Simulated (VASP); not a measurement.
# P3Pt2 (Fmmm) in VASP: single point with PBE+U

Aim: the single point of P3Pt2 with PBE+U.

Program: VASP 6.6.1. These are calculated values, not measurements. Logs are shortened: lines on timing, memory, paths and dates and some standing lists are left out, and cuts for length are marked.

**1. The cell of the first run**

It takes space group Fmmm (No. 69, orthorhombic). Conventional cell: a = 7.472 Å, b = 7.995 Å, c = 12.132 Å, α = 90.00°, β = 90.00°, γ = 90.00°. Pt (site symmetry m2m) has 10 P at 2.88 to 2.94 Å and 7 Pt at 3.49 to 3.77 Å within 3.8 Å. Within 4.0 Å of Pt (site symmetry 222) lie 8 P at 2.95 to 3.00 Å and 8 Pt at 3.57 to 4.00 Å. P (site symmetry m) has 2 P at 1.78 to 1.79 Å within 2.4 Å. P (site symmetry mm2) has 2 P at 1.79 Å within 2.4 Å.

**2. Single point, PBE+U**

File INCAR:

```
PREC = Accurate ; ENCUT = 570
EDIFF = 1E-6 ; ISMEAR = 1
SIGMA = 0.2623 ; LREAL = F
LASPH = T ; NELM = 200
ALGO = Normal ; ISIF = 2
LWAVE = F ; LCHARG = T
LMAXMIX = 4 ; LDAU = T
LDAUTYPE = 2 ; LDAUL = 2 -1
LDAUU = 8 0 ; LDAUJ = 0 0
LDAUPRINT = 1 ; GGA = PE
LELF = T ; LVHAR = T
NBANDS = 62 ; GGA_COMPAT = F
```

File KPOINTS:

```
regular mesh
0
Gamma
  4 4 4
```

File POSCAR:

```
P3Pt2
1.0
   -3.9976510000      0.0000000000      3.7360060000
    3.9976510000      0.0000000000      3.7360060000
    0.0000000000      6.0659300000      3.7360060000
Pt P
4 6
Direct
    0.7180000000      0.2820000000      0.0000000000
    0.2820000000      0.7180000000      0.0000000000
    0.7500000000      0.2500000000      0.5000000000
    0.2500000000      0.7500000000      0.5000000000
    0.1333000000      0.1333000000      0.1470000000
    0.2803000000      0.2803000000      0.8530000000
    0.8667000000      0.8667000000      0.8530000000
    0.7197000000      0.7197000000      0.1470000000
    0.8519000000      0.8519000000      0.2962000000
    0.1481000000      0.1481000000      0.7038000000
```

Potentials or basis: VASP PAW PBE potentials, release 64 (Pt_sv_GW, P).

Launch:

```sh
$ cat potpaw_PBE.64/Pt_sv_GW/POTCAR potpaw_PBE.64/P/POTCAR > POTCAR
$ mpirun -np 1 vasp_std > vasp.out
```

OUTCAR:

```text
PREC = Accurate
   ENCUT = 570
   EDIFF = 1E-6
   ISMEAR = 1
   LREAL = F
   LASPH = T
   NELM = 200
   ISIF = 2
   GGA = PE

 ion  position               nearest neighbor table
   1  0.718  0.282  0.000-   6 2.88   5 2.88   7 2.88   8 2.88  10 2.88   9 2.88   6 2.94   7 2.94
                             8 2.94   5 2.94
   2  0.282  0.718  0.000-   6 2.88   5 2.88   7 2.88   8 2.88  10 2.88   9 2.88   6 2.94   7 2.94
                             5 2.94   8 2.94
   3  0.750  0.250  0.500-   5 2.95   6 2.95   7 2.95   8 2.95   9 3.00   9 3.00  10 3.00  10 3.00
[... 11 lines left out ...]
   9  0.852  0.852  0.296-   5 1.79   8 1.79   1 2.88   2 2.88   3 3.00   4 3.00   3 3.00   4 3.00

  10  0.148  0.148  0.704-   7 1.79   6 1.79   1 2.88   2 2.88   3 3.00   4 3.00   3 3.00   4 3.00

  LATTYP: Found a face centered orthorhombic cell.
 ALAT       =     7.4720120000
 B/A-ratio  =     1.0700333458
 C/A-ratio  =     1.6236403261

  Lattice vectors:

 A1 = (   3.9976510000,   6.0659300000,   0.0000000000)
 A2 = (   0.0000000000,   6.0659300000,   3.7360060000)
 A3 = (   3.9976510000,   0.0000000000,   3.7360060000)

Analysis of symmetry for initial positions (statically):
=====================================================================
 Subroutine PRICEL returns:
 Original cell was already a primitive cell.

 Routine SETGRP: Setting up the symmetry group for a
 face centered orthorhombic supercell.

 Subroutine GETGRP returns: Found  8 space group operations
 (whereof  8 operations were pure point group operations)
 out of a pool of  8 trial point group operations.

The static configuration has the point symmetry D_2h.

Analysis of symmetry for dynamics (positions and initial velocities):
=====================================================================
 Subroutine PRICEL returns:
 Original cell was already a primitive cell.

 Routine SETGRP: Setting up the symmetry group for a
 face centered orthorhombic supercell.

 Subroutine GETGRP returns: Found  8 space group operations
 (whereof  8 operations were pure point group operations)
 out of a pool of  8 trial point group operations.

The dynamic configuration has the point symmetry D_2h.

 Subroutine INISYM returns: Found  8 space group operations
 (whereof  8 operations are pure point group operations),
 and found     1 'primitive' translations

----------------------------------------------------------------------------------------

                                     Primitive cell

  volume of cell :     181.1923

  direct lattice vectors                    reciprocal lattice vectors
    -3.997651000  0.000000000  3.736006000    -0.125073449 -0.082427591  0.133832762
     3.997651000  0.000000000  3.736006000     0.125073449 -0.082427591  0.133832762
     0.000000000  6.065930000  3.736006000     0.000000000  0.164855183  0.000000000

  length of vectors
     5.471650057  5.471650057  7.124131357     0.200870315  0.200870315  0.164855183

  position of ions in fractional coordinates (direct lattice)
     0.718000000  0.282000000  0.000000000
     0.282000000  0.718000000  0.000000000
     0.750000000  0.250000000  0.500000000
     0.250000000  0.750000000  0.500000000
     0.133300000  0.133300000  0.147000000
     0.280300000  0.280300000  0.853000000
     0.866700000  0.866700000  0.853000000
     0.719700000  0.719700000  0.147000000
     0.851900000  0.851900000  0.296200000
     0.148100000  0.148100000  0.703800000

  ion indices of the primitive-cell ions
   primitive index   ion index
                 1           1
[... 59 lines left out ...]
   dimension x,y,z NGX =    48 NGY =   48 NGZ =   56
   dimension x,y,z NGXF=    96 NGYF=   96 NGZF=  112
   ions per type =               4   6
   NGX,Y,Z   is equivalent  to a cutoff of  14.58, 14.58, 13.07 a.u.
   NGXF,Y,Z  is equivalent  to a cutoff of  29.17, 29.17, 26.14 a.u.
 SYSTEM =  unknown system
   PREC   = accura    normal or accurate (medium, high low for compatibility)
   ISTART =      0    job   : 0-new  1-cont  2-samecut
   ICHARG =      2    charge: 1-file 2-atom 10-const
   ISPIN  =      1    spin polarized calculation?
   LNONCOLLINEAR =      F non collinear calculations
   LSORBIT =      F    spin-orbit coupling
   LASPH  =      T    aspherical Exc in radial PAW
   ENCUT  =  570.0 eV  41.89 Ry    6.47 a.u.  10.65 10.65 13.87*2*pi/ulx,y,z
   NELM   =    200;   NELMIN=  2; NELMDL= -5     # of ELM steps
   EDIFF  = 0.1E-05   stopping-criterion for ELM
   LREAL  =      F    real-space projection
   EDIFFG = 0.1E-04   stopping-criterion for IOM
   NSW    =      0    number of steps for IOM
   IBRION =     -1    ionic relax: 0-MD 1-quasi-New 2-CG
   NFREE  =      0    steps in history (QN), initial steepest desc. (CG)
   ISIF   =      2    stress and relaxation
   ISYM   =      2    0-nonsym 1-usesym 2-fastsym
   POTIM  = 0.5000    time-step for ionic-motion
   TEBEG  =    0.0;   TEEND  =   0.0 temperature during run
   PSTRESS=    0.0 pullay stress
   NELECT =     102.0000    total number of electrons
   NUPDOWN=      -1.0000    fix difference up-down
   EMIN   =  10.00;   EMAX   =-10.00  energy-range for DOS
   EFERMI =   0.00;   METHOD = LEGACY
   ISMEAR =     1;   SIGMA  =   0.26  broadening in eV -4-tet -1-fermi 0-gaus
   EFERMI_NEDOS =   21; number of points for ismear=-14 and -15
   IALGO  =     38    algorithm
   IMIX   =      4    mixing-type and parameters
     AMIX     =   0.40;   BMIX     =  1.00
     AMIX_MAG =   1.60;   BMIX_MAG =  1.00
  volume/ion in A,a.u.               =      18.12       122.27
  Fermi-wavevector in a.u.,A,eV,Ry     =   1.351746  2.554429 24.860783  1.827216
  Thomas-Fermi vector in A             =   2.479142
   LORBIT       =      0    0 simple, 1 ext, 2 COOP (PROOUT), +10 PAW based schemes
 LDA+U is selected, type is set to LDAUTYPE =  2
   angular momentum for each species LDAUL =     2   -1
   U (eV)           for each species LDAUU =   8.0  0.0
   J (eV)           for each species LDAUJ =   0.0  0.0
   GGA     = PE    functional components
   LHFCALC =     F    Hartree Fock is set to
   AEXX    =    0.0000 exact exchange contribution
   IVDW    =     0    specifies the selected vdW correction
   LEPSILON=     F    determine dielectric tensor
   LRPA    =     F    only Hartree local field effects (RPA)
 non-spin polarized calculation
 Methfessel and Paxton  Order N= 1 SIGMA  =   0.26
  energy-cutoff  :      570.00
  volume of cell :      181.19
 maximum number of plane-waves:      5628
 NGX is ok and might be reduce to    48

atom =   1  type =  1  l = 2

 onsite density matrix

spin component  1
[... 116 lines left out ...]
  o =  0.7378  v =  1.0000  0.0000  0.0000  0.0000  0.0000  0.0000  0.0000  0.0000  0.0000  0.0000      0.0000  0.0000  0.0000  0.0000  0.0000  0.0000  0.0000  0.0000  0.0000  0.0000
  o =  0.7378  v =  0.0000  0.0000  0.0000  0.0000  0.0000  1.0000  0.0000  0.0000  0.0000  0.0000      0.0000  0.0000  0.0000  0.0000  0.0000  0.0000  0.0000  0.0000  0.0000  0.0000
  o =  0.9116  v =  0.0000  0.0000 -0.0000 -1.0000  0.0000  0.0000  0.0000  0.0000  0.0000  0.0000      0.0000  0.0000  0.0000  0.0000  0.0000  0.0000  0.0000  0.0000  0.0000  0.0000
  o =  0.9116  v =  0.0000  0.0000  0.0000  0.0000  0.0000  0.0000  0.0000 -0.0000 -1.0000  0.0000      0.0000  0.0000  0.0000  0.0000  0.0000  0.0000  0.0000  0.0000  0.0000  0.0000
  o =  0.9207  v =  0.0000  0.0000  0.0000  0.0000  0.0000  0.0000  0.0000  0.9946 -0.0000 -0.1041      0.0000  0.0000  0.0000  0.0000  0.0000  0.0000  0.0000  0.0000  0.0000  0.0000
  o =  0.9207  v =  0.0000  0.0000  0.9946 -0.0000 -0.1041  0.0000  0.0000  0.0000  0.0000  0.0000      0.0000  0.0000  0.0000  0.0000  0.0000  0.0000  0.0000  0.0000  0.0000  0.0000
  o =  0.9379  v =  0.0000  0.0000  0.0000  0.0000  0.0000  0.0000  0.0000 -0.1041 -0.0000 -0.9946      0.0000  0.0000  0.0000  0.0000  0.0000  0.0000  0.0000  0.0000  0.0000  0.0000
  o =  0.9379  v =  0.0000  0.0000 -0.1041 -0.0000 -0.9946  0.0000  0.0000  0.0000  0.0000  0.0000      0.0000  0.0000  0.0000  0.0000  0.0000  0.0000  0.0000  0.0000  0.0000  0.0000
  o =  0.9402  v =  0.0000  0.0000  0.0000  0.0000  0.0000  0.0000 -1.0000 -0.0000 -0.0000 -0.0000      0.0000  0.0000  0.0000  0.0000  0.0000  0.0000  0.0000  0.0000  0.0000  0.0000
  o =  0.9402  v =  0.0000 -1.0000 -0.0000 -0.0000 -0.0000  0.0000  0.0000  0.0000  0.0000  0.0000      0.0000  0.0000  0.0000  0.0000  0.0000  0.0000  0.0000  0.0000  0.0000  0.0000

 number of electron     102.0000002 magnetization

 Free energy of the ion-electron system (eV)
  ---------------------------------------------------
  ext. energy  EPLUGINS =         0.00000000
  ---------------------------------------------------
  free energy    TOTEN  =       -14.79543596 eV

  energy without entropy =      -14.78117349  energy(sigma->0) =      -14.79068181

 E-fermi :   6.3442     XC(G=0): -10.9256

 val. band max:        6.3305016492   @ k =  -0.2500   0.2500   0.0000
 cond. band min:       6.3555636783   @ k =  -0.2500   0.2500   0.0000
 fundamental gap:      0.0250620291
 Fermi energy:         6.3442391964

 k-point     1 :       0.0000    0.0000    0.0000
  band No.  band energies     occupation
      1     -87.9056      2.00000
      2     -87.9052      2.00000
      3     -87.7263      2.00000
      4     -87.7263      2.00000
      5     -42.8578      2.00000
      6     -42.8493      2.00000
[... 1159 lines left out ...]
     61      11.2624     -0.00000
     62      11.4899     -0.00000

------------------------ aborting loop because EDIFF is reached ----------------------------------------

  FORCE on cell =-STRESS in cart. coord.  units (eV):
  Direction    XX          YY          ZZ          XY          YZ          ZX
  --------------------------------------------------------------------------------------
  -------------------------------------------------------------------------------------
  Total      -12.1225886     51.1035352     52.3946629      0.0000000      0.0000000      0.0000000
  in kB     -107.1929239    451.8785172    463.2952001      0.0000000      0.0000000      0.0000000
  external PRESSURE =     269.3269311 kB  Pullay stress =       0.0000000 kB

 VOLUME and BASIS-vectors are now :
 -----------------------------------------------------------------------------
  energy-cutoff  :      570.00
  volume of cell :      181.19
      direct lattice vectors                 reciprocal lattice vectors
    -3.997651000  0.000000000  3.736006000    -0.125073449 -0.082427591  0.133832762
     3.997651000  0.000000000  3.736006000     0.125073449 -0.082427591  0.133832762
     0.000000000  6.065930000  3.736006000     0.000000000  0.164855183  0.000000000

 POSITION                                       TOTAL-FORCE (eV/Angst)
 -----------------------------------------------------------------------------------
     -1.74298      0.00000      3.73601         0.050693      0.000000     -0.000000
      1.74298      0.00000      3.73601        -0.050693      0.000000     -0.000000
     -1.99883      3.03296      5.60401        -0.000000     -0.000000     -0.000000
      1.99883      3.03296      5.60401         0.000000      0.000000     -0.000000
      0.00000      0.89169      1.54521         0.000000      6.789454     10.794237
      0.00000      5.17424      5.28122         0.000000     -6.789454     10.794237
      0.00000      5.17424      9.66281         0.000000     -6.789454    -10.794237
      0.00000      0.89169      5.92680         0.000000      6.789454    -10.794237
      0.00000      1.79673      7.47201         0.000000     12.391833     -0.000000
      0.00000      4.26920      3.73601         0.000000    -12.391833     -0.000000
 -----------------------------------------------------------------------------------
    total drift:                               -0.000000     -0.000000      0.000000

  FREE ENERGIE OF THE ION-ELECTRON SYSTEM (eV)
  ---------------------------------------------------
  free  energy   TOTEN  =       -14.7954359650 eV

  energy  without entropy=      -14.7811734902  energy(sigma->0) =      -14.79068181
```

Run time: 9.4 min. Hardware: 1 thread of AMD EPYC 7R43 (Zen 3), shared host; peak memory 0.4 GiB.

What came out:

* Free energy: -14.7954 eV
* Pressure: 26.9 GPa
* Largest force: 12.752 eV/Å
* Band gap on the k mesh: zero (bands 51 and 52 overlap by 0.35 eV)

Forces on the atoms (eV/Å):
```
Pt    0.051   0.000   0.000
Pt   -0.051   0.000   0.000
Pt    0.000   0.000   0.000
Pt    0.000   0.000   0.000
P     0.000   6.789  10.794
P     0.000  -6.789  10.794
P     0.000  -6.789 -10.794
P     0.000   6.789 -10.794
P     0.000  12.392   0.000
P     0.000 -12.392   0.000
```

Stress tensor (GPa, compression positive):
```
-10.72   0.00   0.00
  0.00  45.19   0.00
  0.00   0.00  46.33
```

Eigenvalues of the final occupation matrices:
```tsv
site	spin	trace	eigenvalues
site 1 d	1	4.46	0.85 0.89 0.89 0.90 0.93
site 1 d	2	4.46	0.85 0.89 0.89 0.90 0.93
site 2 d	1	4.46	0.85 0.89 0.89 0.90 0.93
site 2 d	2	4.46	0.85 0.89 0.89 0.90 0.93
site 3 d	1	4.45	0.74 0.91 0.92 0.94 0.94
site 3 d	2	4.45	0.74 0.91 0.92 0.94 0.94
site 4 d	1	4.45	0.74 0.91 0.92 0.94 0.94
site 4 d	2	4.45	0.74 0.91 0.92 0.94 0.94
```

Caveat: the stress differs along the axes, from -11 to 46 GPa; spin-orbit coupling is left out, which moves the levels of the heavy elements; U without spin polarisation on a metal has little footing; the U is typed as a test and isn't derived for this compound; forces of over 1 eV/Å act on the atoms, so gaps and moduli don't describe the material at rest.

The gap in the log of VASP goes by the Fermi energy; the results here count the filled bands.